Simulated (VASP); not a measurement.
# AlNi (Pm-3m) in VASP: a series of runs, part 2 of 2

VASP 6.6.1. Earlier steps stand in the parts before.

### 3 Elastic constants, PBEsol

This run uses another cell than the first one, of 11.59 Å³/atom.

The input, INCAR:

```
SYSTEM = AlNi
  PREC = Accurate
  ENCUT = 600
  EDIFF = 1E-8
  ISMEAR = -1
  SIGMA = 0.05
  LREAL = .FALSE.
  LASPH = .TRUE.
  NELM = 60
  ALGO = Normal
  ISIF = 3
  LWAVE = .FALSE.
  LCHARG = .FALSE.
  GGA = PS
  IBRION = 6
  NFREE = 2
  POTIM = 0.015
  NSW = 1
```

The input, KPOINTS:

```
regular mesh
0
G
  16 16 16
  0 0 0
```

The input, POSCAR:

```
AlNi
1.0
    2.8513731492      0.0000000000      0.0000000000
    0.0000000000      2.8513731492      0.0000000000
    0.0000000000      0.0000000000      2.8513731492
Al Ni
1 1
Direct
    0.0000000000      0.0000000000      0.0000000000
    0.5000000000      0.5000000000      0.5000000000
```

Potentials or basis: VASP PAW PBE potentials, release 64 (Al, Ni).

Launch:

```sh
$ cat potpaw_PBE.64/Al/POTCAR potpaw_PBE.64/Ni/POTCAR > POTCAR
$ mpirun -np 1 vasp_std > vasp.out
```

OUTCAR:

```text
SYSTEM = AlNi
   PREC = Accurate
   ENCUT = 600
   EDIFF = 1E-8
   ISMEAR = -1
   LREAL = .FALSE.
   LASPH = .TRUE.
   NELM = 60
   ISIF = 3
   GGA = PS
   IBRION = 6
   NFREE = 2
   POTIM = 0.015
   NSW = 1

 ion  position               nearest neighbor table
   1  0.000  0.000  0.000-   2 2.47   2 2.47   2 2.47   2 2.47   2 2.47   2 2.47   2 2.47   2 2.47

   2  0.500  0.500  0.500-   1 2.47   1 2.47   1 2.47   1 2.47   1 2.47   1 2.47   1 2.47   1 2.47

  LATTYP: Found a simple cubic cell.
 ALAT       =     2.8513731492

  Lattice vectors:

 A1 = (   2.8513731492,   0.0000000000,   0.0000000000)
 A2 = (   0.0000000000,   2.8513731492,   0.0000000000)
 A3 = (   0.0000000000,   0.0000000000,   2.8513731492)

Analysis of symmetry for initial positions (statically):
=====================================================================
 Subroutine PRICEL returns:
 Original cell was already a primitive cell.

 Routine SETGRP: Setting up the symmetry group for a
 simple cubic supercell.

 Subroutine GETGRP returns: Found 48 space group operations
 (whereof 48 operations were pure point group operations)
 out of a pool of 48 trial point group operations.

The static configuration has the point symmetry O_h .

Analysis of symmetry for dynamics (positions and initial velocities):
=====================================================================
 Subroutine PRICEL returns:
 Original cell was already a primitive cell.

 Routine SETGRP: Setting up the symmetry group for a
 simple cubic supercell.

 Subroutine GETGRP returns: Found 48 space group operations
 (whereof 48 operations were pure point group operations)
 out of a pool of 48 trial point group operations.

The dynamic configuration has the point symmetry O_h .

 Subroutine INISYM returns: Found 48 space group operations
 (whereof 48 operations are pure point group operations),
 and found     1 'primitive' translations

----------------------------------------------------------------------------------------

                                     Primitive cell

  volume of cell :      23.1826

  direct lattice vectors                    reciprocal lattice vectors
     2.851373149  0.000000000  0.000000000     0.350708219  0.000000000  0.000000000
     0.000000000  2.851373149  0.000000000     0.000000000  0.350708219  0.000000000
     0.000000000  0.000000000  2.851373149     0.000000000  0.000000000  0.350708219

  length of vectors
     2.851373149  2.851373149  2.851373149     0.350708219  0.350708219  0.350708219

  position of ions in fractional coordinates (direct lattice)
     0.000000000  0.000000000  0.000000000
     0.500000000  0.500000000  0.500000000

  ion indices of the primitive-cell ions
   primitive index   ion index
                 1           1
                 2           2

[... 304 lines left out ...]
 Free energy of the ion-electron system (eV)
  ---------------------------------------------------
  ext. energy  EPLUGINS =         0.00000000
  ---------------------------------------------------
  free energy    TOTEN  =       -11.58745288 eV

  energy without entropy =      -11.58118002  energy(sigma->0) =      -11.58431645

 E-fermi :  10.3135     XC(G=0): -12.3173

 val. band max:       10.3126252380   @ k =   0.4375   0.3125   0.5000
 cond. band min:      10.3188423432   @ k =   0.3125   0.1250   0.3750
 fundamental gap:      0.0062171052
 Fermi energy:        10.3135165180

 k-point     1 :       0.0000    0.0000    0.0000
  band No.  band energies     occupation
      1      -1.0488      2.00000
      2       6.9237      2.00000
      3       6.9239      2.00000
      4       8.7059      2.00000
      5       8.7061      2.00000
      6       8.7061      2.00000
      7      15.9403      0.00000
      8      15.9403      0.00000
      9      15.9404      0.00000
     10      18.5588      0.00000
[... 287 lines left out ...]
 k-point    24 :       0.5000    0.1250    0.0000
  band No.  band energies     occupation
      1       3.4577      2.00000
      2       3.6410      2.00000
      3       7.4841      2.00000
      4       7.9013      2.00000
      5       7.9966      2.00000
      6       8.6937      2.00000
      7       9.6420      2.00000
      8      17.3767      0.00000
      9      18.3416      0.00000
     10      20.9055      0.00000

 [... further k-points ...]

------------------------ aborting loop because EDIFF is reached ----------------------------------------

  FORCE on cell =-STRESS in cart. coord.  units (eV):
  Direction    XX          YY          ZZ          XY          YZ          ZX
  --------------------------------------------------------------------------------------
  -------------------------------------------------------------------------------------
  Total        0.3066395      0.3086457      0.3086457      0.0000000      0.0000000     -0.0000000
  in kB       21.1922262     21.3308706     21.3308706      0.0000000      0.0000000     -0.0000000
  external PRESSURE =      21.2846558 kB  Pullay stress =       0.0000000 kB
[... 17 lines left out ...]
  FREE ENERGIE OF THE ION-ELECTRON SYSTEM (eV)
  ---------------------------------------------------
  free  energy   TOTEN  =       -11.5874528791 eV

  energy  without entropy=      -11.5811800205  energy(sigma->0) =      -11.58431645

 INTERNAL STRAIN TENSORS FROM STRAINED CELLS
 ============================================

 INTERNAL STRAIN TENSOR FOR ION    1 for displacements in x,y,z  (eV/Angst):
          X           Y           Z          XY          YZ          ZX
  --------------------------------------------------------------------------------
  x     0.00000     0.00000     0.00000     0.00000     0.00000    -0.00000
  y     0.00000     0.00000     0.00000     0.00000     0.00000     0.00000
  z     0.00000     0.00000     0.00000     0.00000     0.00000     0.00000

 INTERNAL STRAIN TENSORS FROM DISPLACED ATOMS
 ============================================

 INTERNAL STRAIN TENSOR FOR ION    1 for displacements in x,y,z  (eV/Angst):
          X           Y           Z          XY          YZ          ZX
  --------------------------------------------------------------------------------
  x     0.00000     0.00000     0.00000     0.00000     0.00000     0.00000
  y     0.00000     0.00000     0.00000     0.00000     0.00000     0.00000
  z     0.00000     0.00000     0.00000     0.00000     0.00000     0.00000

 INTERNAL STRAIN TENSOR FOR ION    2 for displacements in x,y,z  (eV/Angst):
          X           Y           Z          XY          YZ          ZX
  --------------------------------------------------------------------------------
  x     0.00000     0.00000     0.00000     0.00000     0.00000     0.00000
  y     0.00000     0.00000     0.00000     0.00000     0.00000     0.00000
  z     0.00000     0.00000     0.00000     0.00000     0.00000     0.00000

 Eigenvectors and eigenvalues of the dynamical matrix
 ----------------------------------------------------

   1 f  =    9.295470 THz    58.405158 2PiTHz  310.063489 cm-1    38.442956 meV
             X         Y         Z           dx          dy          dz
      0.000000  0.000000  0.000000    -0.000000    0.827447    0.000000
      1.425687  1.425687  1.425687    -0.000000   -0.561544    0.000000
[... 21 lines left out ...]
   6 f/i=    0.003949 THz     0.024815 2PiTHz    0.131738 cm-1     0.016333 meV
             X         Y         Z           dx          dy          dz
      0.000000  0.000000  0.000000     0.000000    0.000000   -0.561544
      1.425687  1.425687  1.425687    -0.000000    0.000000   -0.827447

--------------------------------------------------------------------------------------------------------

 ELASTIC MODULI CONTR FROM IONIC RELAXATION (kBar)
 Direction    XX          YY          ZZ          XY          YZ          ZX
 --------------------------------------------------------------------------------
 XX           0.0000      0.0000      0.0000      0.0000      0.0000      0.0000
 YY           0.0000      0.0000      0.0000      0.0000      0.0000      0.0000
 ZZ           0.0000      0.0000      0.0000      0.0000      0.0000      0.0000
 XY           0.0000      0.0000      0.0000      0.0000      0.0000      0.0000
 YZ           0.0000      0.0000      0.0000      0.0000      0.0000      0.0000
 ZX           0.0000      0.0000      0.0000      0.0000      0.0000      0.0000
 --------------------------------------------------------------------------------

 TOTAL ELASTIC MODULI (kBar)
 Direction    XX          YY          ZZ          XY          YZ          ZX
 --------------------------------------------------------------------------------
 XX        2441.4390   1471.9264   1471.9264      0.0000      0.0000     -0.0000
 YY        1471.9264   2441.4390   1471.9264      0.0000     -0.0000     -0.0000
 ZZ        1471.9264   1471.9264   2441.4390      0.0000      0.0000      0.0000
 XY           0.0000      0.0000      0.0000   1304.6394      0.0000      0.0000
 YZ           0.0000     -0.0000      0.0000      0.0000   1304.6394      0.0000
 ZX          -0.0000     -0.0000      0.0000      0.0000      0.0000   1304.6394
 --------------------------------------------------------------------------------
```

Run time: 35 min. Hardware: 1 thread of Intel Xeon 8259CL, shared host; peak memory 0.73 GiB.

What came out:

* Elastic constants C11, C12, C44: 246, 149, 130 GPa
* Voigt bulk modulus: 182 GPa
* Highest phonon frequency at Γ: 310 cm⁻¹

Phonon frequencies in cm⁻¹ (negative: imaginary):
```csv
q point,frequencies
"(0.000, 0.000, 0.000)",0 0 0 310 310 310
```

Elastic tensor in Voigt notation (GPa, in the Cartesian axes of the cell as first typed):
```
246 149 149   0   0   0
149 246 149   0   0   0
149 149 246   0   0   0
  0   0   0 130   0   0
  0   0   0   0 130   0
  0   0   0   0   0 130
```

Clamped-ion elastic tensor (GPa):
```
246 149 149   0   0   0
149 246 149   0   0   0
149 149 246   0   0   0
  0   0   0 130   0   0
  0   0   0   0 130   0
  0   0   0   0   0 130
```

Note on the elastic constants: the cell is under a pressure of 2.1 GPa, the mean of the first three numbers on OUTCAR's first "in kB" line. That line isn't among those quoted here. By convention, VASP's IBRION = 6 tables give the curvature of the energy in logarithmic strain, while the moduli and stability follow from the slopes of stress against strain. In a stressed cell the two differ by the pressure in the nine constants of the upper-left block (C11, C12, …, C33). So 2.1 GPa was added to those nine, and the others, such as C44, are unchanged. That makes C11 246 GPa in place of 244, and the Voigt bulk modulus 182 GPa in place of 180. The table in the OUTCAR excerpt is as VASP printed it.

Caveat: the cell is under stress, which shifts elastic constants; the PAW data sets were made with another functional, which shifts forces and pressure a little. Spin polarisation is off, so any magnetic state and its effect on volume and gap are missing.
